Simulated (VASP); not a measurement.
# TiB2 (P6/mmm) in VASP: settings compared, part 2 of 2

VASP 6.6.1. Earlier steps stand in the parts before.

## (5) Single point, PBE+U

This run uses another cell than the first one, of 8.66 Å³/atom.

File INCAR:

```
SYSTEM = TiB2
ALGO = Normal
EDIFF = 1E-6
ENCUT = 1230
GGA = PE
GGA_COMPAT = .False.
ISIF = 2
ISMEAR = -1
LASPH = .True.
LCHARG = .True.
LDAU = .True.
LDAUJ = 0 0
LDAUL = 2 -1
LDAUPRINT = 1
LDAUTYPE = 2
LDAUU = 3 0
LELF = .True.
LMAXMIX = 4
LREAL = .False.
LVHAR = .True.
LWAVE = .False.
NBANDS = 16
NELM = 200
PREC = Accurate
SIGMA = 0.05
```

File KPOINTS:

```
k-points
0
Gamma
  10 10 8
  0 0 0
```

File POSCAR:

```
TiB2
1.0
    3.0349149640      0.0000000000      0.0000000000
   -1.5174574820      2.6283134572      0.0000000000
    0.0000000000      0.0000000000      3.2571110093
Ti B
1 2
Direct
    0.0000000000      0.0000000000      0.0000000000
    0.6666666667      0.3333333333      0.5000000000
    0.3333333333      0.6666666667      0.5000000000
```

Potentials or basis: VASP PAW PBE potentials, release 64 (Ti_sv, B_h).

Started as:

```console
> cat potpaw_PBE.64/Ti_sv/POTCAR potpaw_PBE.64/B_h/POTCAR > POTCAR
> mpirun -np 1 vasp_std > vasp.out
```

OUTCAR:

```text
SYSTEM = TiB2
   EDIFF = 1E-6
   ENCUT = 1230
   GGA = PE
   ISIF = 2
   ISMEAR = -1
   LASPH = .True.
   LREAL = .False.
   NELM = 200
   PREC = Accurate

 ion  position               nearest neighbor table
   1  0.000  0.000  0.000-
   2  0.667  0.333  0.500-
   3  0.333  0.667  0.500-

  LATTYP: Found a hexagonal cell.
 ALAT       =     3.0349149640
 C/A-ratio  =     1.0732132689

  Lattice vectors:

 A1 = (   3.0349149640,   0.0000000000,   0.0000000000)
 A2 = (  -1.5174574820,   2.6283134572,   0.0000000000)
 A3 = (   0.0000000000,   0.0000000000,   3.2571110093)

Analysis of symmetry for initial positions (statically):
=====================================================================
 Subroutine PRICEL returns:
 Original cell was already a primitive cell.

 Routine SETGRP: Setting up the symmetry group for a
 hexagonal supercell.

 Subroutine GETGRP returns: Found 24 space group operations
 (whereof 24 operations were pure point group operations)
 out of a pool of 24 trial point group operations.

The static configuration has the point symmetry D_6h.

Analysis of symmetry for dynamics (positions and initial velocities):
=====================================================================
 Subroutine PRICEL returns:
 Original cell was already a primitive cell.

 Routine SETGRP: Setting up the symmetry group for a
 hexagonal supercell.

 Subroutine GETGRP returns: Found 24 space group operations
 (whereof 24 operations were pure point group operations)
 out of a pool of 24 trial point group operations.

The dynamic configuration has the point symmetry D_6h.

 Subroutine INISYM returns: Found 24 space group operations
 (whereof 24 operations are pure point group operations),
 and found     1 'primitive' translations

----------------------------------------------------------------------------------------

                                     Primitive cell

  volume of cell :      25.9810

  direct lattice vectors                    reciprocal lattice vectors
     3.034914964  0.000000000  0.000000000     0.329498524  0.190236061  0.000000000
    -1.517457482  2.628313457  0.000000000     0.000000000  0.380472123  0.000000000
     0.000000000  0.000000000  3.257111009     0.000000000  0.000000000  0.307020546

  length of vectors
     3.034914964  3.034914964  3.257111009     0.380472123  0.380472123  0.307020546

  position of ions in fractional coordinates (direct lattice)
     0.000000000  0.000000000  0.000000000
     0.666666667  0.333333333  0.500000000
     0.333333333  0.666666667  0.500000000

  ion indices of the primitive-cell ions
   primitive index   ion index
                 1           1
                 2           2
                 3           3

----------------------------------------------------------------------------------------
[... 82 lines left out ...]
   NUPDOWN=      -1.0000    fix difference up-down
   EMIN   =  10.00;   EMAX   =-10.00  energy-range for DOS
   EFERMI =   0.00;   METHOD = LEGACY
   ISMEAR =    -1;   SIGMA  =   0.05  broadening in eV -4-tet -1-fermi 0-gaus
   EFERMI_NEDOS =   21; number of points for ismear=-14 and -15
   IALGO  =     38    algorithm
   IMIX   =      4    mixing-type and parameters
     AMIX     =   0.40;   BMIX     =  1.00
     AMIX_MAG =   1.60;   BMIX_MAG =  1.00
  volume/ion in A,a.u.               =       8.66        58.44
  Fermi-wavevector in a.u.,A,eV,Ry     =   1.448595  2.737447 28.550831  2.098427
  Thomas-Fermi vector in A             =   2.566418
   LORBIT       =      0    0 simple, 1 ext, 2 COOP (PROOUT), +10 PAW based schemes
 LDA+U is selected, type is set to LDAUTYPE =  2
   angular momentum for each species LDAUL =     2   -1
   U (eV)           for each species LDAUU =   3.0  0.0
   J (eV)           for each species LDAUJ =   0.0  0.0
   GGA     = PE    functional components
   LHFCALC =     F    Hartree Fock is set to
   AEXX    =    0.0000 exact exchange contribution
   IVDW    =     0    specifies the selected vdW correction
   LEPSILON=     F    determine dielectric tensor
   LRPA    =     F    only Hartree local field effects (RPA)
 non-spin polarized calculation
  energy-cutoff  :     1230.00
  volume of cell :       25.98
 maximum number of plane-waves:      2567
 NGX is ok and might be reduce to    36

atom =   1  type =  1  l = 2

 onsite density matrix

spin component  1

  0.2024  0.0000 -0.0000 -0.0000 -0.0000
  0.0000  0.1997  0.0000  0.0000  0.0000
 -0.0000  0.0000  0.1673 -0.0000  0.0000
 -0.0000  0.0000 -0.0000  0.1997  0.0000
 -0.0000  0.0000  0.0000  0.0000  0.2024

spin component  2

  0.2024  0.0000 -0.0000 -0.0000 -0.0000
  0.0000  0.1997  0.0000  0.0000  0.0000
 -0.0000  0.0000  0.1673 -0.0000  0.0000
 -0.0000  0.0000 -0.0000  0.1997  0.0000
 -0.0000  0.0000  0.0000  0.0000  0.2024

 occupancies and eigenvectors

  o =  0.1673  v =  0.0000  0.0000 -1.0000 -0.0000  0.0000  0.0000  0.0000  0.0000  0.0000  0.0000      0.0000  0.0000  0.0000  0.0000  0.0000  0.0000  0.0000  0.0000  0.0000  0.0000
  o =  0.1673  v =  0.0000  0.0000  0.0000  0.0000  0.0000  0.0000  0.0000 -1.0000 -0.0000  0.0000      0.0000  0.0000  0.0000  0.0000  0.0000  0.0000  0.0000  0.0000  0.0000  0.0000
  o =  0.1997  v =  0.0000  0.0000 -0.0000  1.0000 -0.0000  0.0000  0.0000  0.0000  0.0000  0.0000      0.0000  0.0000  0.0000  0.0000  0.0000  0.0000  0.0000  0.0000  0.0000  0.0000
  o =  0.1997  v =  0.0000  0.0000  0.0000  0.0000  0.0000  0.0000  0.0000 -0.0000  1.0000 -0.0000      0.0000  0.0000  0.0000  0.0000  0.0000  0.0000  0.0000  0.0000  0.0000  0.0000
  o =  0.1997  v =  0.0000  1.0000  0.0000 -0.0000  0.0000  0.0000  0.0000  0.0000  0.0000  0.0000      0.0000  0.0000  0.0000  0.0000  0.0000  0.0000  0.0000  0.0000  0.0000  0.0000
  o =  0.1997  v =  0.0000  0.0000  0.0000  0.0000  0.0000  0.0000  1.0000  0.0000 -0.0000  0.0000      0.0000  0.0000  0.0000  0.0000  0.0000  0.0000  0.0000  0.0000  0.0000  0.0000
  o =  0.2024  v =  0.0000  0.0000  0.0000  0.0000  0.0000  0.0000  0.0000 -0.0000 -0.0000 -1.0000      0.0000  0.0000  0.0000  0.0000  0.0000  0.0000  0.0000  0.0000  0.0000  0.0000
  o =  0.2024  v =  0.0000  0.0000 -0.0000 -0.0000 -1.0000  0.0000  0.0000  0.0000  0.0000  0.0000      0.0000  0.0000  0.0000  0.0000  0.0000  0.0000  0.0000  0.0000  0.0000  0.0000
  o =  0.2024  v =  1.0000  0.0000  0.0000  0.0000  0.0000  0.0000  0.0000  0.0000  0.0000  0.0000      0.0000  0.0000  0.0000  0.0000  0.0000  0.0000  0.0000  0.0000  0.0000  0.0000
  o =  0.2024  v =  0.0000  0.0000  0.0000  0.0000  0.0000  1.0000  0.0000  0.0000  0.0000  0.0000      0.0000  0.0000  0.0000  0.0000  0.0000  0.0000  0.0000  0.0000  0.0000  0.0000

 number of electron      18.0000000 magnetization

 Free energy of the ion-electron system (eV)
  ---------------------------------------------------
  ext. energy  EPLUGINS =         0.00000000
  ---------------------------------------------------
  free energy    TOTEN  =       -22.03155455 eV

  energy without entropy =      -22.02527083  energy(sigma->0) =      -22.02841269

 E-fermi :  11.2112     XC(G=0): -12.7933

 val. band max:       11.1973624126   @ k =   0.4000   0.2000   0.0000
 cond. band min:      11.2325157467   @ k =   0.1000   0.0000   0.3750
 fundamental gap:      0.0351533341
 Fermi energy:        11.2111577311

 k-point     1 :       0.0000    0.0000    0.0000
  band No.  band energies     occupation
      1     -46.6170      2.00000
      2     -22.9388      2.00000
      3     -22.6293      2.00000
      4     -22.6293      2.00000
      5      -2.4675      2.00000
      6       8.5664      2.00000
[... 433 lines left out ...]
      3     -22.8971      2.00000
      4     -22.7350      2.00000
      5       1.2213      2.00000
      6       2.6934      2.00000
[... 8 lines left out ...]
     15      19.5199      0.00000
     16      20.3648      0.00000

 [... further k-points ...]
[... 5 lines left out ...]
  --------------------------------------------------------------------------------------
  -------------------------------------------------------------------------------------
  Total        0.5270452      0.5270452      0.5871418      0.0000000      0.0000000     -0.0000000
  in kB       32.5014090     32.5014090     36.2073973      0.0000000      0.0000000     -0.0000000
  external PRESSURE =      33.7367384 kB  Pullay stress =       0.0000000 kB

 VOLUME and BASIS-vectors are now :
 -----------------------------------------------------------------------------
  energy-cutoff  :     1230.00
  volume of cell :       25.98
      direct lattice vectors                 reciprocal lattice vectors
     3.034914964  0.000000000  0.000000000     0.329498524  0.190236061  0.000000000
    -1.517457482  2.628313457  0.000000000     0.000000000  0.380472123  0.000000000
     0.000000000  0.000000000  3.257111009     0.000000000  0.000000000  0.307020546

 POSITION                                       TOTAL-FORCE (eV/Angst)
 -----------------------------------------------------------------------------------
      0.00000      0.00000      0.00000        -0.000000      0.000000     -0.000000
      1.51746      0.87610      1.62856         0.000000      0.000000     -0.000000
     -0.00000      1.75221      1.62856         0.000000     -0.000000      0.000000
 -----------------------------------------------------------------------------------
    total drift:                               -0.000000      0.000000      0.000000

  FREE ENERGIE OF THE ION-ELECTRON SYSTEM (eV)
  ---------------------------------------------------
  free  energy   TOTEN  =       -22.0315545488 eV

  energy  without entropy=      -22.0252708307  energy(sigma->0) =      -22.02841269
```

OSZICAR:

```text
N       E                     dE             d eps       ncg     rms          rms(c)
DAV:   1     0.184162273845E+03    0.18416E+03   -0.15383E+04  2240   0.242E+03
DAV:   2    -0.142257742399E+02   -0.19839E+03   -0.19157E+03  2336   0.485E+02
DAV:   3    -0.273426375738E+02   -0.13117E+02   -0.12941E+02  3208   0.104E+02
DAV:   4    -0.279320485289E+02   -0.58941E+00   -0.58818E+00  2904   0.198E+01
DAV:   5    -0.279462438508E+02   -0.14195E-01   -0.14194E-01  3120   0.280E+00    0.161E+01
DAV:   6    -0.219804654261E+02    0.59658E+01   -0.22130E+01  3272   0.500E+01    0.320E+00
DAV:   7    -0.220234429886E+02   -0.42978E-01   -0.10500E+00  2296   0.102E+01    0.270E+00
DAV:   8    -0.220281949249E+02   -0.47519E-02   -0.54713E-02  3456   0.208E+00    0.908E-01
DAV:   9    -0.220316153361E+02   -0.34204E-02   -0.17156E-02  2856   0.168E+00    0.148E-01
DAV:  10    -0.220316689007E+02   -0.53565E-04   -0.29452E-03  2976   0.627E-01    0.979E-02
DAV:  11    -0.220315684508E+02    0.10045E-03   -0.28256E-04  2792   0.167E-01    0.576E-02
DAV:  12    -0.220315547979E+02    0.13653E-04   -0.50855E-05  3128   0.725E-02    0.109E-02
DAV:  13    -0.220315545488E+02    0.24908E-06   -0.45230E-06  2776   0.230E-02
   1 F= -.22031555E+02 E0= -.22028413E+02  d E =-.628372E-02
```

Run time: 75 s. Hardware: 1 thread of AMD EPYC 7R13 (Zen 3), shared host; peak memory 0.26 GiB.

Results:

| Quantity | Value |
| --- | --- |
| Free energy | -22.0316 eV |
| Pressure | 3.4 GPa |
| Band gap on the k mesh | zero (bands 9 and 10 overlap by 0.48 eV) |

Eigenvalues of the final occupation matrices:
```tsv
site	spin	trace	eigenvalues
site 1 d	1	0.97	0.17 0.20 0.20 0.20 0.20
site 1 d	2	0.97	0.17 0.20 0.20 0.20 0.20
```

Caveat: the cell stands under pressure; U without spin polarisation on a metal has little footing; the U is typed as a test and isn't derived for this compound.

## (6) The runs side by side

```csv
level,potentials or basis,U,cell,k mesh,cutoff (eV),grid for exact exchange (PRECFOCK),share of exact exchange,gap on the mesh (eV),pressure (GPa)
HF,"VASP PAW PBE potentials, release 64 (Ti_sv, B)",-,"a = 3.029, b = 3.029, c = 3.228 Å, angles 90.0, 90.0, 120.0°, 3 atoms",5 × 5 × 4,520,Normal,1,none,1.8
LDA+U,"VASP PAW LDA potentials, release 64 (Ti_sv, B_h)",Ti d U = 2.0 eV,"a = 3.029, b = 3.029, c = 3.228 Å, angles 90.0, 90.0, 120.0°, 3 atoms",10 × 10 × 8,1230,-,-,none,-6.7
LDA+U,"VASP PAW LDA potentials, release 64 (Ti_sv, B_h)",Ti d U = 8.0 eV,"a = 3.001, b = 3.001, c = 3.254 Å, angles 90.0, 90.0, 120.0°, 3 atoms",10 × 10 × 8,1230,-,-,none,9.4
PBE+U,"VASP PAW PBE potentials, release 64 (Ti_sv, B_h)",Ti d U = 3.0 eV,"a = 3.035, b = 3.035, c = 3.257 Å, angles 90.0, 90.0, 120.0°, 3 atoms",10 × 10 × 8,1230,-,-,none,3.4
```

Alike in all rows: task single point; no spin polarisation; smearing fermi-dirac 0.05 eV.

Caveats: some runs use coarse meshes; U without spin polarisation on a metal has little footing (at least some runs); the U is typed as a test and isn't derived for this compound (at least some runs); the cell stands under pressure (at least some runs); the PAW data sets were made with another functional, which shifts forces and pressure a little (at least some runs); the cell stands under tension (at least some runs).

Total energies depend on the potentials used, so only differences within one code and one set of settings carry meaning.

The gap in the log of VASP goes by the Fermi energy; the results here count the filled bands.